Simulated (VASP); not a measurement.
A run of VASP 6.6.1:

File INCAR:

```
ALGO     = Normal         # electronic algorithm
EDIFF    = 1E-7           # SCF threshold, eV
ENCUT    = 520            # plane-wave cutoff, eV
GGA      = PE             # functional
ISIF     = 2              # what is computed and relaxed
ISMEAR   = 0              # smearing method
ISPIN    = 2              # spin polarisation
LASPH    = True           # aspherical terms in the spheres
LCHARG   = False          # write CHGCAR
LORBIT   = 11             # projections on sites
LREAL    = Auto         
LUSENCCL = False        
LWAVE    = False          # write WAVECAR
MAGMOM   = 0.2 0 0 0 0 0 0 0 0 0 0 0 0 0 0 0 0 0 0 0 0 0 0 0 0.2 0.2 0 0 0 0 0 0 0 0 0 0 0.2 0 0 0.2 0 0 0 0 0 0 0.2 0 # initial moments
NBANDS   = 136            # bands
NELECT   = 202.0        
NELM     = 150            # most SCF steps
PREC     = Accurate       # precision mode
SIGMA    = 0.05           # smearing width, eV
```

Contents of KPOINTS:

```
k-points
0
Gamma
  2 2 2
```

POSCAR

```
Mg23GaO24
1.0
    5.2295670000     -3.0192920000     -4.1780410000
   -5.2295670000      3.0192920000     -4.1780410000
    5.2295670000      9.0578750000      4.1780400000
Ga Mg O
1 23 24
Direct
    0.7921644390      0.6247892898      0.1667805655
    0.2926566652      0.1242817372      0.1667811930
    0.6264854263      0.9588655526      0.3352288359
    0.1265643427      0.4569420878      0.3333900821
    0.4583625445      0.2925192017      0.5007556829
    0.9577191300      0.7937861254      0.5013867838
    0.2910690756      0.6254474275      0.6663899995
    0.7914200323      0.1257975815      0.6670932002
    0.1243663625      0.9585643432      0.8327966992
    0.6230885847      0.4591935590      0.8321619019
    0.9599025348      0.2903253263      0.0001073424
    0.4579843577      0.7904089063     -0.0017366653
    0.8765369074      0.0449069900      0.1667454284
    0.3719699095      0.5403232833      0.1667446855
    0.7074377097      0.3727000836      0.3349462381
    0.2123833936      0.8776301012      0.3349531923
    0.5418622608      0.7087228978      0.5006959718
    0.0420960872      0.2089580912      0.5006984194
    0.3751953044      0.0417089488      0.6667803948
    0.8751977964      0.5417116667      0.6667827646
    0.2078920088      0.3747944803      0.8327974531
    0.7081299272      0.8750307015      0.8327973919
    0.0441857727      0.7094777728     -0.0014000993
    0.5392479319      0.2045481774     -0.0013900901
    0.0393240611      0.8720377961      0.1667757559
    0.5448866556      0.3776044563      0.1667812355
    0.8746837161      0.2081035971      0.3325938126
    0.3746146119      0.7080251662      0.3325957228
    0.7090043281      0.5418086891      0.4992741849
    0.2075865703      0.0403921500      0.4992746688
    0.5416945970      0.8751730663      0.6667413995
    0.0416950395      0.3751754726      0.6667449839
    0.3764859431      0.2093274763      0.8342756229
    0.8750743412      0.7079138901      0.8342776077
    0.2087436980      0.5421988342      0.0009026088
    0.7088262384      0.0422820335      0.0009057406
    0.6294695413      0.7873660357      0.1667385694
    0.1268687798      0.2900144826      0.1667439233
    0.4579593000      0.1246736468      0.3324994179
    0.9543174278      0.6245338001      0.3287506255
    0.2913169604      0.4583296949      0.4995168269
    0.7913204160      0.9590853949      0.5002815820
    0.1245122329      0.7923883982      0.6667749912
    0.6245180530      0.2923934474      0.6667875644
    0.9585278711      0.1255795842      0.8339815074
    0.4577723532      0.6255666385      0.8332145144
    0.7923069863      0.4625744035      0.0047936752
    0.2922291128      0.9589826382      0.0010481166
```

Potentials or basis: VASP PAW PBE potentials, release 64 (Ga_d, Mg, O).

The run is started by

```console
$ cat potpaw_PBE.64/Ga_d/POTCAR potpaw_PBE.64/Mg/POTCAR potpaw_PBE.64/O/POTCAR > POTCAR
$ mpirun -np 1 vasp_std > vasp.out
```

Hardware: 1 × NVIDIA H100 80GB with 1 thread of AMD EPYC 7R13 Processor (Zen 3), with other jobs on the host.

Task: Estimate the wall time of this run.

Result: It took 9.7 min on 1 × NVIDIA H100 80GB with 1 thread of AMD EPYC 7R13 Processor (Zen 3) (shared host), peak memory 2 GiB. Counts: scf iterations 19, k points 8.
